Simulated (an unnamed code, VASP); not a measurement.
C21O in VASP and in the unnamed code

INCAR

```
SYSTEM = C21O
  PREC = Accurate
  ENCUT = 520
  EDIFF = 1E-6
  ISMEAR = 0
  SIGMA = 0.05
  LREAL = Auto
  LASPH = .TRUE.
  NELM = 60
  ALGO = Normal
  ISIF = 2
  LWAVE = .FALSE.
  LCHARG = .FALSE.
  LDIPOL = .TRUE.
  IDIPOL = 3
  DIPOL = 0.5 0.5 0.295
  GGA = PE
  IVDW = 12
  NBANDS = 62
```

KPOINTS

```
Automatic mesh
0
G
  5 8 1
  0 0 0
```

The input POSCAR:

```
C21O
1.0
    5.0304222913      0.0000000000      0.0000000000
    0.0000000000      3.5570457144      0.0000000000
    0.0000000000      0.0000000000     23.8251416051
C O
21 1
Direct
    0.2500000000      0.0000000000      0.1678898731
    0.7500000000      0.0000000000      0.1678898731
    0.0000000000      0.2500000000      0.1678898731
    0.5000000000      0.2500000000      0.1678898731
    0.0000000000      0.5000000000      0.2206746831
    0.5000000000      0.5000000000      0.2206746831
    0.2500000000      0.7500000000      0.2206746831
    0.7500000000      0.7500000000      0.2206746831
    0.2500000000      0.0023818432      0.2733210081
    0.7500000000      0.0023818432      0.2733210081
    0.0000000000      0.2476181568      0.2733210081
    0.5000000000      0.2476181568      0.2733210081
    0.0000000000      0.5094747646      0.3275705903
    0.5000000000      0.5094747646      0.3275705903
    0.2500000000      0.7405252354      0.3275705903
    0.7500000000      0.7405252354      0.3275705903
    0.2500000000      0.0286707501      0.3725115994
    0.7500000000      0.0286707501      0.3725115994
    0.0000000000      0.2213292499      0.3725115994
    0.5000000000      0.2213292499      0.3725115994
    0.2500000000      0.5286707501      0.5425000959
    0.2500000000      0.5286707501      0.4942317574
```

Input for the unnamed code:

```yaml
crystal:
  lattice:
    - [5.0304222913, 0.0, 0.0]
    - [0.0, 3.5570457144, 0.0]
    - [0.0, 0.0, 23.8251416051]
  atoms:
    - { symbol: C, position: [0.25, 0.0, 0.1678898731] }
    - { symbol: C, position: [0.75, 0.0, 0.1678898731] }
    - { symbol: C, position: [0.0, 0.25, 0.1678898731] }
    - { symbol: C, position: [0.5, 0.25, 0.1678898731] }
    - { symbol: C, position: [0.0, 0.5, 0.2206746831] }
    - { symbol: C, position: [0.5, 0.5, 0.2206746831] }
    - { symbol: C, position: [0.25, 0.75, 0.2206746831] }
    - { symbol: C, position: [0.75, 0.75, 0.2206746831] }
    - { symbol: C, position: [0.25, 0.0023818432, 0.2733210081] }
    - { symbol: C, position: [0.75, 0.0023818432, 0.2733210081] }
    - { symbol: C, position: [0.0, 0.2476181568, 0.2733210081] }
    - { symbol: C, position: [0.5, 0.2476181568, 0.2733210081] }
    - { symbol: C, position: [0.0, 0.5094747646, 0.3275705903] }
    - { symbol: C, position: [0.5, 0.5094747646, 0.3275705903] }
    - { symbol: C, position: [0.25, 0.7405252354, 0.3275705903] }
    - { symbol: C, position: [0.75, 0.7405252354, 0.3275705903] }
    - { symbol: C, position: [0.25, 0.0286707501, 0.3725115994] }
    - { symbol: C, position: [0.75, 0.0286707501, 0.3725115994] }
    - { symbol: C, position: [0.0, 0.2213292499, 0.3725115994] }
    - { symbol: C, position: [0.5, 0.2213292499, 0.3725115994] }
    - { symbol: O, position: [0.25, 0.5286707501, 0.4942317574] }
    - { symbol: C, position: [0.25, 0.5286707501, 0.5425000959] }
basis:
  ecutwfc: 420
kpoints:
  mp_grid: { grid: [5, 8, 1] }
hamiltonian:
  xc: pbe
  pseudopotentials: { kind: paw, paw: { folder: soft_1 } }
  dispersion: d3bj
scf:
  occupations: { method: gaussian, width: 0.05 }
output:
  forces: true
  eigenvalues: true
efield:
  axis: 3
  dipole_correction: true
  ramp_width: 0.04
```

Alike in both runs: task single point; functional PBE; dispersion D3(BJ); k mesh 5 × 8 × 1; occupations gaussian, width 0.05 eV; no spin polarisation.

```csv
,VASP,unnamed code
version,VASP 6.6.1,unnamed code
potentials or method,"VASP PAW PBE potentials, release 64 (C, O)","scalar-relativistic, plane waves, PAW"
plane-wave cutoff (eV),520,420
valence electrons in the cell,90,90
```

|  | VASP | unnamed code | unnamed code less VASP |
| --- | --- | --- | --- |
| gap on the k mesh at the Fermi level (eV) | none | none | - |
| rms of the force components (eV/Å) | 1.138 | 1.166 | +0.0285 |

A gap of «none» marks a metal or a gap that the smearing closes.

Noted on VASP's run: the standard files for N, O and F lose accuracy on very short bonds.

Time and hardware:

- unnamed code: 28 s of wall time on 2 threads of an Arm Neoverse V2, started by `dft run input.yaml --threads 2 --pin off --max-ram 6144MiB --backend cpu --events-out ev --progress --plain --runs-dir out`.

Each run was timed once on a shared host, so it is rough. A run may also have computed things that aren't shown. The unnamed code was a development build. These times show the scale of the cost.
